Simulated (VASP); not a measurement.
Here is a VASP 6.6.1 calculation.

File INCAR:

```
SYSTEM = Ba
PREC = Accurate ; ENCUT = 500
EDIFF = 1E-6 ; ISMEAR = 0
SIGMA = 0.1 ; LREAL = .FALSE.
LASPH = .TRUE. ; NELM = 120
ALGO = Normal ; ISIF = 2
LWAVE = .FALSE. ; LCHARG = .FALSE.
GGA = PS ; IVDW = 12
NBANDS = 11 ; GGA_COMPAT = .FALSE.
```

The input KPOINTS:

```
Automatic mesh
0
G
  6 6 7
  0 0 0
```

The input POSCAR:

```
Ba
1.0
    4.0971894691      0.0000000000      0.0000000000
    0.0000000000      4.0971894691      0.0000000000
    0.0000000000      0.0000000000      3.6934735051
Ba
1
Direct
    0.5000000000      0.5000000000      0.5000000000
```

Potentials or basis: VASP PAW PBE potentials, release 64 (Ba_sv).

Launch:

```sh
$ cat potpaw_PBE.64/Ba_sv/POTCAR > POTCAR
$ mpirun -np 1 vasp_std > vasp.out
```

Question: What does it give for the pressure?

Answer: -1.2 GPa.

Question: What does it give for the band gap on the k mesh?

Answer: Zero (bands 5 and 6 overlap by 0.19 eV).

Question: What does it give for the dispersion energy per atom?

Answer: -0.256 eV.

Stress tensor (GPa, compression positive):
```
-2.41  0.00  0.00
 0.00 -2.41  0.00
 0.00  0.00  1.18
```

Caveat: the PAW data sets were made with another functional, which shifts forces and pressure a little; spin-orbit coupling is left out, which moves the levels of the heavy elements.

The PBEsol+D3(BJ) single point behind this needed 10 s of wall time on one MPI rank of Intel Xeon 8481C. The host was shared with other jobs, which can slow a run.
